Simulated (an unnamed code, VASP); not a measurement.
**Two plane-wave programs on Ta2N**

```
Ta N
1.0
     3.18854    0.00000    0.00000
    -1.59427    2.76136    0.00000
     0.00000    0.00000    4.61792
Ta N
2 1
Cartesian
  1.5943 0.9205 3.4399
  0.0000 1.8409 1.1780
  0.0000 0.0000 0.0000
```

Alike in both runs: task single point; functional PBE; k mesh 18 × 18 × 12; occupations gaussian, width 0.15 eV; no spin polarisation.

|  | VASP | unnamed code |
| --- | --- | --- |
| version | VASP 6.6.1 | unnamed code |
| potentials or method | VASP PAW PBE potentials, release 64 (Ta_pv, N) | scalar-relativistic, plane waves, PAW |
| plane-wave cutoff (eV) | 520 | 420 |
| valence electrons in the cell | 27 | 31 |

|  | VASP | unnamed code | unnamed code less VASP |
| --- | --- | --- | --- |
| gap on the k mesh at the Fermi level (eV) | none | none | - |
| pressure (GPa) | 1.4 | 0.9 | -0.44 |
| traceless stress, the component that is largest in VASP (GPa) | 12.73 | 12.81 | +0.083 |
| rms of the force components (eV/Å) | 0.286 | 0.309 | +0.0234 |

Atom by atom the forces differ by 0.023 eV/Å (rms over components). A gap of «none» marks a metal or a gap that the smearing closes. VASP's potentials hold 27 valence electrons a cell and the unnamed code's 31, so a difference there can come from the potentials and not from the codes.

Neither program's run includes spin-orbit coupling.

Cost of the runs:

|  | VASP | unnamed code |
| --- | --- | --- |
| wall time | not given | 18 s |
| run on | 1 core | 1 thread |
| processor | Intel Xeon 6975P-C (Granite Rapids) | Intel Xeon Platinum 8259CL (Skylake/Cascade Lake) |
| launch command | `mpirun -np 1 vasp_std > vasp.out` | `dft run input.yaml --threads 1 --pin off --max-ram 2560MiB --backend cpu --events-out ev --progress --plain --runs-dir out` |

Each run was timed once on a host shared with other jobs, which can slow it. A run may also have computed things that aren't shown. The unnamed code was a development build. These times show the scale of the cost.
